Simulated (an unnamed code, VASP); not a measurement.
Na4AlO: VASP beside the unnamed code

INCAR

```
PREC = Accurate
ENCUT = 520
EDIFF = 1E-6
ISMEAR = 0
SIGMA = 0.1
LREAL = False
LASPH = True
NELM = 150
ALGO = Normal
ISIF = 2
LWAVE = False
LCHARG = False
ISPIN = 2
MAGMOM = 0 0 0 0 0 1
LORBIT = 11
GGA = PE
NBANDS = 32
```

The input KPOINTS:

```
regular mesh
0
Gamma
  6 6 6
```

The input POSCAR:

```
Na4AlO
1.0
   -1.7428342857      1.8642308144     11.8223549455
    1.7428342857     -1.8642308144     11.8223549455
    1.7428342857      1.8642308144    -11.8223549455
Na Al O
4 1 1
Direct
    0.5754243565      0.0754243565      0.5000000000
    0.4245756435      0.9245756435      0.5000000000
    0.1899706567      0.6899706567      0.5000000000
    0.8100293433      0.3100293433      0.5000000000
    0.0000000000      0.5000000000      0.5000000000
    0.5000000000      0.5000000000      0.0000000000
```

Input for the unnamed code:

```yaml
crystal:
  lattice:
    - [-1.7428342857, 1.8642308144, 11.8223549455]
    - [1.7428342857, -1.8642308144, 11.8223549455]
    - [1.7428342857, 1.8642308144, -11.8223549455]
  atoms:
    - { symbol: Na, position: [0.5754243565, 0.0754243565, 0.5] }
    - { symbol: Na, position: [0.4245756435, 0.9245756435, 0.5] }
    - { symbol: Na, position: [0.1899706567, 0.6899706567, 0.5] }
    - { symbol: Na, position: [0.8100293433, 0.3100293433, 0.5] }
    - { symbol: Al, position: [0.0, 0.5, 0.5] }
    - { symbol: O, position: [0.5, 0.5, 0.0], spin: 1.0 }
basis:
  ecutwfc: 420
kpoints:
  mp_grid: { grid: [6, 6, 6] }
hamiltonian:
  xc: pbe
scf:
  occupations: { method: gaussian, width: 0.1 }
  lower_state_search: "off"
output:
  forces: true
  stress: true
  eigenvalues: true
  populations: true
magnetization:
  spin_polarized: true
```

Alike in both runs: task single point; functional PBE; k mesh 6 × 6 × 6; occupations gaussian, width 0.1 eV; collinear spin.

|  | VASP | unnamed code |
| --- | --- | --- |
| version | VASP 6.6.1 | unnamed code |
| potentials or method | VASP PAW PBE potentials, release 64 (Na_pv, Al, O) | scalar-relativistic, plane waves, PAW |
| plane-wave cutoff (eV) | 520 | 420 |
| valence electrons in the cell | 37 | 45 |

|  | VASP | unnamed code | unnamed code less VASP |
| --- | --- | --- | --- |
| gap on the k mesh at the Fermi level (eV) | none | none | - |
| pressure (GPa) | 0.1 | 0.1 | 0.00 |
| traceless stress, the component that is largest in VASP (GPa) | -0.26 | -0.28 | -0.022 |
| rms of the force components (eV/Å) | 0.010 | 0.010 | 0.0000 |
| net moment per atom (μB) | 0.00 | 0.00 | 0.000 |

Atom by atom the forces differ by 0.001 eV/Å (rms over components). A gap of «none» marks a metal or a gap that the smearing closes. VASP's potentials hold 37 valence electrons a cell and the unnamed code's 45, so a difference there can come from the potentials and not from the codes. The unnamed code's warnings: seeded moment not kept.

The k mesh is coarse, so the values compare programs but aren't converged.

How long it took:

|  | VASP | unnamed code |
| --- | --- | --- |
| wall time | not given | 42 s |
| run on | 1 core | 1 thread |
| processor | AMD EPYC 9R45 (Zen 5) | Intel Xeon at 2.7 GHz |
| launch command | `mpirun -np 1 vasp_std > vasp.out` | `dft run input.yaml --threads 1 --pin off --max-ram 2560MiB --backend cpu --events-out ev --progress --plain --runs-dir out` |

Each run was timed once on a shared host, so it is rough. A run may also have computed things that aren't shown. The unnamed code was a development build. These times show the scale of the cost.
